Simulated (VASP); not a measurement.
Input of a VASP 6.6.1 run:

Contents of INCAR:

```
ALGO = Normal ; DIPOL = 0.5 0.5 0.500
EDIFF = 1E-6 ; ENCUT = 520
GGA = PS ; IDIPOL = 3
ISIF = 2 ; ISMEAR = 0
KPAR = 4 ; LASPH = T
LCHARG = F ; LDIPOL = T
LREAL = Auto ; LWAVE = F
NBANDS = 116 ; NELM = 80
PREC = Accurate ; SIGMA = 0.05
```

Contents of KPOINTS:

```
k-points
0
Gamma
  9 8 1
```

File POSCAR:

```
GeSe
1.0
    3.8543821042      0.0000000000      0.0000000000
    0.0000000000      4.2673309546      0.0000000000
    0.0000000000      0.0000000000     39.2235240798
Ge Se
10 10
Direct
    0.7500000000      0.6069329038      0.1912117836
    0.2500000000      0.1069329038      0.2626114929
    0.7500000000      0.8930670962      0.3277559645
    0.2500000000      0.3930670962      0.3991556738
    0.7500000000      0.6069329038      0.4643001454
    0.2500000000      0.1069329038      0.5356998546
    0.7500000000      0.8930670962      0.6008443262
    0.2500000000      0.3930670962      0.6722440355
    0.7500000000      0.6069329038      0.7373885071
    0.2500000000      0.1069329038      0.8087882164
    0.2500000000      0.0061952206      0.1980230034
    0.7500000000      0.5061952206      0.2558002731
    0.2500000000      0.4938047794      0.3345671843
    0.7500000000      0.9938047794      0.3923444540
    0.2500000000      0.0061952206      0.4711113652
    0.7500000000      0.5061952206      0.5288886348
    0.2500000000      0.4938047794      0.6076555460
    0.7500000000      0.9938047794      0.6654328157
    0.2500000000      0.0061952206      0.7441997269
    0.7500000000      0.5061952206      0.8019769966
```

Potentials or basis: VASP PAW PBE potentials, release 64 (Ge_d, Se).

Launch:

```bash
$ cat potpaw_PBE.64/Ge_d/POTCAR potpaw_PBE.64/Se/POTCAR > POTCAR
$ mpirun -np 4 vasp_std > vasp.out
```

(1) Estimate the band gap on the k mesh.

(2) Predict the largest force.

## Answers

(1) 0.54 eV (least direct gap 0.75 eV).

(2) 0.333 eV/Å.

Caveat: the PAW data sets were made with another functional, which shifts forces and pressure a little.

Timing: the PBEsol single point behind this (20 atoms in its input) took 20 min (wall time) on 4 MPI ranks of Intel Xeon Platinum 8488C (Sapphire Rapids). The host was shared with other jobs, which can slow a run.
